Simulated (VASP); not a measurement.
# Al: electric field gradients with PBEsol

Al:

```
CELL_PARAMETERS angstrom
0.00000 2.00374 2.02398
2.00374 0.00000 2.02398
2.00374 2.00374 0.00000
ATOMIC_POSITIONS crystal
Al 0.00000 0.00000 0.00000
```

This cell differs from its parent crystal: equal xx and yy strain of -1 %.

- Program: VASP 6.6.1
- Task: electric field gradients
- Functional: PBEsol
- Potentials or basis: VASP PAW PBE potentials, release 64 (Al)
- Cutoff: 400 eV
- k mesh: 14 × 14 × 14
- Occupations: fermi-dirac, width 0.05 eV
- Spin: no spin polarisation
- Dipole correction: no
- Further INCAR settings: ALGO = Normal; EDIFF = 1e-08; NBANDS = 8

The pressure is -0.5 GPa, the band gap on the k mesh is zero (an odd number of electrons rules out a gap without spin polarisation) and the largest electric field gradient by atom is Al +0.4 V/Å².

Stress tensor (GPa, compression positive):
```
-0.35  0.00  0.00
 0.00 -0.35  0.00
 0.00  0.00 -0.91
```

Levels at points of the mesh, in eV from the Fermi level:
| k point | band 1 | band 2 | band 3 | band 4 | band 5 | band 6 |
| --- | --- | --- | --- | --- | --- | --- |
| (0.00, 0.00, 0.00) | -11.20 | 12.64 | 12.75 | 12.75 | 14.30 | 14.30 |
| (0.50, 0.00, 0.00) | -4.62 | -4.37 | 11.42 | 11.45 | 11.65 | 11.71 |
| (0.50, 0.50, 0.00) | -3.02 | -1.72 | 5.36 | 5.81 | 5.81 | 9.35 |
| (0.50, 0.00, 0.50) | -2.88 | -1.51 | 5.25 | 5.59 | 5.66 | 9.16 |

Electric field gradients, principal values (V/Å²):
```
atom   least  middle  greatest (by size)
1 Al  -0.216  -0.216               0.432
```

Run time: 16 s on 1 thread of Intel(R) Xeon(R) Processor (Emerald Rapids), with other jobs on the host, peak memory 0.13 GiB.

Caveat: the cell differs from its parent crystal (equal xx and yy strain of -1 %); without QUAD_EFG the Cq values of the log hold for a quadrupole moment of 1 mb, not for the nuclei; the PAW data sets were made with another functional, which shifts forces and pressure a little.
